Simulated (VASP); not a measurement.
# Te2Mo in VASP: relaxation of cell and atoms with PBEsol

Aim: the relaxation of cell and atoms of Te2Mo with PBEsol.

Program: VASP 6.6.1. These are calculated values, not measurements. Logs are shortened: lines on timing, memory, paths and dates and some standing lists are left out, and cuts for length are marked.

**1. The cell of the first run**

The cell holds a slab with vacuum, 6 atoms: a = 3.489 Å, b = 3.489 Å, c = 24.118 Å, α = 90.00°, β = 90.00°, γ = 120.00°.

**2. Relaxation of cell and atoms, PBEsol**

INCAR

```
SYSTEM = Te2Mo
ALGO = Normal ; EDIFF = 1E-7
EDIFFG = -0.01 ; ENCUT = 600
GGA = PS ; IBRION = 2
ISIF = 3 ; ISMEAR = 0
LASPH = .True. ; LCHARG = .False.
LREAL = .False. ; LWAVE = .False.
NELM = 60 ; NSW = 80
PREC = Accurate ; SIGMA = 0.02
```

KPOINTS

```
k-points
0
Gamma
  12 12 2
  0 0 0
```

POSCAR

```
Te2Mo
1.0
    3.4891229165      0.0000000000      0.0000000000
   -1.7445614582      3.0216690826      0.0000000000
    0.0000000000      0.0000000000     24.1184090049
Mo Te
2 4
Direct
    0.6666666667      0.3333333333      0.1452747847
    0.3333333333      0.6666666667      0.8547252153
    0.3333333333      0.6666666667      0.2201665314
    0.6666666667      0.3333333333      0.9298192330
    0.3333333333      0.6666666667      0.0701807670
    0.6666666667      0.3333333333      0.7798334686
```

Potentials or basis: VASP PAW PBE potentials, release 64 (Mo_sv, Te).

Run with:

```console
> cat potpaw_PBE.64/Mo_sv/POTCAR potpaw_PBE.64/Te/POTCAR > POTCAR
> mpirun -np 1 vasp_std > vasp.out
```

OUTCAR:

```text
SYSTEM = Te2Mo
   EDIFF = 1E-7
   EDIFFG = -0.01
   ENCUT = 600
   GGA = PS
   IBRION = 2
   ISIF = 3
   ISMEAR = 0
   LASPH = .True.
   LREAL = .False.
   NELM = 60
   NSW = 80
   PREC = Accurate

 ion  position               nearest neighbor table
   1  0.667  0.333  0.145-   3 2.71   3 2.71   3 2.71   5 2.71   5 2.71   5 2.71
   2  0.333  0.667  0.855-   6 2.71   6 2.71   6 2.71   4 2.71   4 2.71   4 2.71
   3  0.333  0.667  0.220-   1 2.71   1 2.71   1 2.71   5 3.62
   4  0.667  0.333  0.930-   2 2.71   2 2.71   2 2.71   6 3.62
   5  0.333  0.667  0.070-   1 2.71   1 2.71   1 2.71   3 3.62
   6  0.667  0.333  0.780-   2 2.71   2 2.71   2 2.71   4 3.62

  LATTYP: Found a hexagonal cell.
 ALAT       =     3.4891229165
 C/A-ratio  =     6.9124561049

  Lattice vectors:

 A1 = (   3.4891229165,   0.0000000000,   0.0000000000)
 A2 = (  -1.7445614582,   3.0216690826,   0.0000000000)
 A3 = (   0.0000000000,   0.0000000000,  24.1184090049)

Analysis of symmetry for initial positions (statically):
=====================================================================
 Subroutine PRICEL returns:
 Original cell was already a primitive cell.

 Routine SETGRP: Setting up the symmetry group for a
 hexagonal supercell.

 Subroutine GETGRP returns: Found 12 space group operations
 (whereof 12 operations were pure point group operations)
 out of a pool of 24 trial point group operations.

The static configuration has the point symmetry D_3d.

Analysis of symmetry for dynamics (positions and initial velocities):
=====================================================================
 Subroutine PRICEL returns:
 Original cell was already a primitive cell.

 Routine SETGRP: Setting up the symmetry group for a
 hexagonal supercell.

 Subroutine GETGRP returns: Found 12 space group operations
 (whereof 12 operations were pure point group operations)
 out of a pool of 24 trial point group operations.

The dynamic configuration has the point symmetry D_3d.

 Subroutine INISYM returns: Found 12 space group operations
 (whereof 12 operations are pure point group operations),
 and found     1 'primitive' translations

----------------------------------------------------------------------------------------

                                     Primitive cell

  volume of cell :     254.2798

  direct lattice vectors                    reciprocal lattice vectors
     3.489122916  0.000000000  0.000000000     0.286604979  0.165471462  0.000000000
    -1.744561458  3.021669083  0.000000000     0.000000000  0.330942923  0.000000000
     0.000000000  0.000000000 24.118409005     0.000000000  0.000000000  0.041462105

  length of vectors
     3.489122916  3.489122916 24.118409005     0.330942923  0.330942923  0.041462105

  position of ions in fractional coordinates (direct lattice)
     0.666666667  0.333333333  0.145274785
     0.333333333  0.666666667  0.854725215
     0.333333333  0.666666667  0.220166531
     0.666666667  0.333333333  0.929819233
     0.333333333  0.666666667  0.070180767
     0.666666667  0.333333333  0.779833469

  ion indices of the primitive-cell ions
   primitive index   ion index
                 1           1
                 2           2
                 3           3
                 4           4
                 5           5
                 6           6

----------------------------------------------------------------------------------------

 KPOINTS: k-points

Automatic generation of k-mesh.
 Grid dimensions read from file:
 generate k-points for:   12   12    2

 Generating k-lattice:

  Cartesian coordinates                     Fractional coordinates (reciprocal lattice)
     0.023883748  0.013789288  0.000000000     0.083333333 -0.000000000  0.000000000
     0.000000000  0.027578577  0.000000000     0.000000000  0.083333333  0.000000000
     0.000000000  0.000000000  0.020731052     0.000000000  0.000000000  0.500000000

  Length of vectors
     0.027578577  0.027578577  0.020731052

  Shift w.r.t. Gamma in fractional coordinates (k-lattice)
     0.000000000  0.000000000  0.000000000

 Subroutine IBZKPT returns following result:
 ===========================================

 Found     38 irreducible k-points:

 Following reciprocal coordinates:
            Coordinates               Weight
  0.000000  0.000000  0.000000      1.000000
  0.083333 -0.000000  0.000000      6.000000
  0.166667  0.000000  0.000000      6.000000
  0.250000 -0.000000  0.000000      6.000000
  0.333333 -0.000000  0.000000      6.000000
  0.416667  0.000000  0.000000      6.000000
[... 16 lines left out ...]
  0.250000 -0.000000  0.500000      6.000000
  0.333333 -0.000000  0.500000      6.000000
 [... further k-points ...]
   k-points           NKPTS =     38   k-points in BZ     NKDIM =     38   number of bands    NBANDS=     31
   number of dos      NEDOS =    301   number of ions     NIONS =      6
   total plane-waves  NPLWV = 153664
   dimension x,y,z NGX =    28 NGY =   28 NGZ =  196
   dimension x,y,z NGXF=    56 NGYF=   56 NGZF=  392
   ions per type =               2   4
   NGX,Y,Z   is equivalent  to a cutoff of  13.34, 13.34, 13.51 a.u.
   NGXF,Y,Z  is equivalent  to a cutoff of  26.68, 26.68, 27.02 a.u.
 SYSTEM =  Te2Mo
   PREC   = accura    normal or accurate (medium, high low for compatibility)
   ISTART =      0    job   : 0-new  1-cont  2-samecut
   ICHARG =      2    charge: 1-file 2-atom 10-const
   ISPIN  =      1    spin polarized calculation?
   LNONCOLLINEAR =      F non collinear calculations
   LSORBIT =      F    spin-orbit coupling
   LASPH  =      T    aspherical Exc in radial PAW
   ENCUT  =  600.0 eV  44.10 Ry    6.64 a.u.   6.97  6.97 48.17*2*pi/ulx,y,z
   NELM   =     60;   NELMIN=  2; NELMDL= -5     # of ELM steps
   EDIFF  = 0.1E-06   stopping-criterion for ELM
   LREAL  =      F    real-space projection
   EDIFFG = -.1E-01   stopping-criterion for IOM
   NSW    =     80    number of steps for IOM
   IBRION =      2    ionic relax: 0-MD 1-quasi-New 2-CG
   NFREE  =      1    steps in history (QN), initial steepest desc. (CG)
   ISIF   =      3    stress and relaxation
   ISYM   =      2    0-nonsym 1-usesym 2-fastsym
   POTIM  = 0.5000    time-step for ionic-motion
   TEBEG  =    0.0;   TEEND  =   0.0 temperature during run
   PSTRESS=    0.0 pullay stress
   NELECT =      52.0000    total number of electrons
   NUPDOWN=      -1.0000    fix difference up-down
   EMIN   =  10.00;   EMAX   =-10.00  energy-range for DOS
   EFERMI =   0.00;   METHOD = LEGACY
   ISMEAR =     0;   SIGMA  =   0.02  broadening in eV -4-tet -1-fermi 0-gaus
   EFERMI_NEDOS =   21; number of points for ismear=-14 and -15
   IALGO  =     38    algorithm
   IMIX   =      4    mixing-type and parameters
     AMIX     =   0.40;   BMIX     =  1.00
     AMIX_MAG =   1.60;   BMIX_MAG =  1.00
  volume/ion in A,a.u.               =      42.38       285.99
  Fermi-wavevector in a.u.,A,eV,Ry     =   0.964507  1.822654 12.657140  0.930274
  Thomas-Fermi vector in A             =   2.094144
   LORBIT       =      0    0 simple, 1 ext, 2 COOP (PROOUT), +10 PAW based schemes
   GGA     = PS    functional components
   LHFCALC =     F    Hartree Fock is set to
   AEXX    =    0.0000 exact exchange contribution
   IVDW    =     0    specifies the selected vdW correction
   LEPSILON=     F    determine dielectric tensor
   LRPA    =     F    only Hartree local field effects (RPA)
 conjugate gradient relaxation of ions
 non-spin polarized calculation
 Gauss-broadening in eV      SIGMA  =   0.02
  energy-cutoff  :      600.00
  volume of cell :      254.28
 maximum number of plane-waves:      8532
 NGX is ok and might be reduce to    28
   NGX = 13   NGY = 13   NGZ = 97

--------------------------------------- Ionic step        1  -------------------------------------------

 number of electron      51.9999999 magnetization

 Free energy of the ion-electron system (eV)
  ---------------------------------------------------
  ext. energy  EPLUGINS =         0.00000000
  ---------------------------------------------------
  free energy    TOTEN  =       -39.31354601 eV

  energy without entropy =      -39.31354601  energy(sigma->0) =      -39.31354601

------------------------ aborting loop because EDIFF is reached ----------------------------------------

  FORCE on cell =-STRESS in cart. coord.  units (eV):
  Direction    XX          YY          ZZ          XY          YZ          ZX
  --------------------------------------------------------------------------------------
  -------------------------------------------------------------------------------------
  Total        0.0936259      0.0936259     -0.1501274      0.0000000      0.0000000     -0.0000000
  in kB        0.5899225      0.5899225     -0.9459296      0.0000000      0.0000000     -0.0000000
  external PRESSURE =       0.0779718 kB  Pullay stress =       0.0000000 kB
[... 145 lines left out ...]
  energy  without entropy=      -39.3137103204  energy(sigma->0) =      -39.31371032

--------------------------------------- Ionic step        5  -------------------------------------------

 number of electron      51.9999999 magnetization

 Free energy of the ion-electron system (eV)
  ---------------------------------------------------
  ext. energy  EPLUGINS =         0.00000000
  ---------------------------------------------------
  free energy    TOTEN  =       -39.31374454 eV

  energy without entropy =      -39.31374454  energy(sigma->0) =      -39.31374454

 E-fermi :   2.7820     XC(G=0):  -6.6080

 val. band max:        2.6380380558   @ k =   0.0000   0.0000   0.5000
 cond. band min:       3.6677167926   @ k =   0.2500   0.1667   0.0000
 fundamental gap:      1.0296787369
 Fermi energy:         2.7819531911

 k-point     1 :       0.0000    0.0000    0.0000
  band No.  band energies     occupation
      1     -57.9441      2.00000
      2     -57.9441      2.00000
      3     -32.1577      2.00000
      4     -32.1577      2.00000
      5     -32.0048      2.00000
      6     -32.0048      2.00000
[... 805 lines left out ...]
     30       4.4952      0.00000
     31       5.1362      0.00000

 [... further k-points ...]

------------------------ aborting loop because EDIFF is reached ----------------------------------------

  FORCE on cell =-STRESS in cart. coord.  units (eV):
  Direction    XX          YY          ZZ          XY          YZ          ZX
  --------------------------------------------------------------------------------------
  -------------------------------------------------------------------------------------
  Total       -0.0032460     -0.0032460     -0.0136320     -0.0000000     -0.0000000     -0.0000000
  in kB       -0.0204367     -0.0204367     -0.0858264     -0.0000000     -0.0000000     -0.0000000
  external PRESSURE =      -0.0422333 kB  Pullay stress =       0.0000000 kB
[... 21 lines left out ...]
  FREE ENERGIE OF THE ION-ELECTRON SYSTEM (eV)
  ---------------------------------------------------
  free  energy   TOTEN  =       -39.3137445425 eV

  energy  without entropy=      -39.3137445425  energy(sigma->0) =      -39.31374454

 reached required accuracy - stopping structural energy minimisation
```

Run time: 33 min. Hardware: 1 thread of Oxide Virtual Turin-like, shared host; peak memory 0.6 GiB.

What came out:

| Item | Value |
| --- | --- |
| Free energy | -39.3137 eV |
| Relaxed cell | a = 3.493 Å, b = 3.493 Å, c = 24.089 Å, α = 90.00°, β = 90.00°, γ = 120.00° |
| Space group after relaxing (to 0.1 Å) | P-3m1 (No. 164) |
| Energy gained by relaxing | 0.0 meV/atom |
| Ionic steps | 5 |
| Largest force after relaxing | 0.006 eV/Å |
| Band gap on the k mesh | 1.03 eV (least direct gap 1.15 eV) |

Forces in eV/Å, atoms in the order of the input:
```
Mo   0.000  0.000 -0.001
Mo   0.000  0.000  0.001
Te   0.000  0.000  0.005
Te   0.000  0.000  0.006
Te   0.000  0.000 -0.006
Te   0.000  0.000 -0.005
```

Step by step:
```
step  energy change (eV)  largest force (eV/Å)  pressure (GPa)  volume (Å³)
   1              0.0000                0.0141            0.01       254.28
   2             -0.0002                0.0120            0.03       254.36
   3             -0.0002                0.0126            0.03       254.36
   4             -0.0002                0.0072           -0.05       254.66
   5             -0.0002                0.0059            0.00       254.48
```

Final structure:
```
CELL_PARAMETERS angstrom
3.49263 0.00000 0.00000
-1.74632 3.02471 0.00000
0.00000 0.00000 24.08863
ATOMIC_POSITIONS crystal
Mo 0.66667 0.33333 0.14527
Mo 0.33333 0.66667 0.85473
Te 0.33333 0.66667 0.22015
Te 0.66667 0.33333 0.92981
Te 0.33333 0.66667 0.07019
Te 0.66667 0.33333 0.77985
```

Levels at points of the mesh, in eV from the valence-band top:
```tsv
k point	band 24	band 25	band 26	band 27	band 28	band 29
(0.00, 0.00, 0.00)	-0.87	-0.75	0.00	3.16	3.16	3.24
(0.50, 0.00, 0.00)	-0.85	-0.33	-0.18	1.47	1.49	1.69
(0.00, 0.00, 0.50)	-0.87	-0.75	0.00	3.16	3.16	3.24
(0.50, 0.00, 0.50)	-0.85	-0.33	-0.18	1.47	1.49	1.69
```

Caveat: the PAW data sets were made with another functional, which shifts forces and pressure a little; spin-orbit coupling is left out, which moves the levels of the heavy elements.
